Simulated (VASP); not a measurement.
A run of VASP 6.6.1:

Contents of POSCAR:

```
C
1.0
    2.1014103772      0.0000000000      0.0000000000
   -1.0507051886      1.8198747704      0.0000000000
    0.0000000000      0.0000000000      3.4936185238
C
2
Direct
    0.3333333333      0.6666666667      0.2500000000
    0.6666666667      0.3333333333      0.7500000000
```

File INCAR.step1:

```
  PREC = Accurate
  ENCUT = 660
  ISMEAR = -1
  SIGMA = 0.03
  LREAL = F
  LASPH = T
  NELM = 120
  NBANDS = 11
  GGA = PE
  ALGO = Normal
  EDIFF = 1E-5
  LWAVE = T
  LCHARG = F
  GGA_COMPAT = F
```

INCAR.step2

```
  PREC = Accurate
  ENCUT = 660
  EDIFF = 1E-6
  ISMEAR = -1
  SIGMA = 0.03
  LREAL = F
  LASPH = T
  NELM = 120
  ALGO = Normal
  ISIF = 2
  LWAVE = F
  LCHARG = F
  METAGGA = R2SCAN
  LMIXTAU = T
  NBANDS = 11
  ISTART = 1
  GGA_COMPAT = F
```

Contents of KPOINTS:

```
regular mesh
0
Gamma
  17 17 9
```

Potentials or basis: VASP PAW PBE potentials, release 64 (C).

Command:

```sh
$ cat potpaw_PBE.64/C/POTCAR > POTCAR
$ cp INCAR.step1 INCAR
$ mpirun -np 1 vasp_std > vasp.out
$ cp INCAR.step2 INCAR
$ mpirun -np 1 vasp_std > vasp.out
```

Hardware: 1 thread of Intel Xeon 8481C, with other jobs on the host.

Question: How long does it take, and how much memory?

Answer: It took 75 s on 1 thread of Intel Xeon 8481C (shared host), peak memory 0.15 GiB. Counts: k points 165.
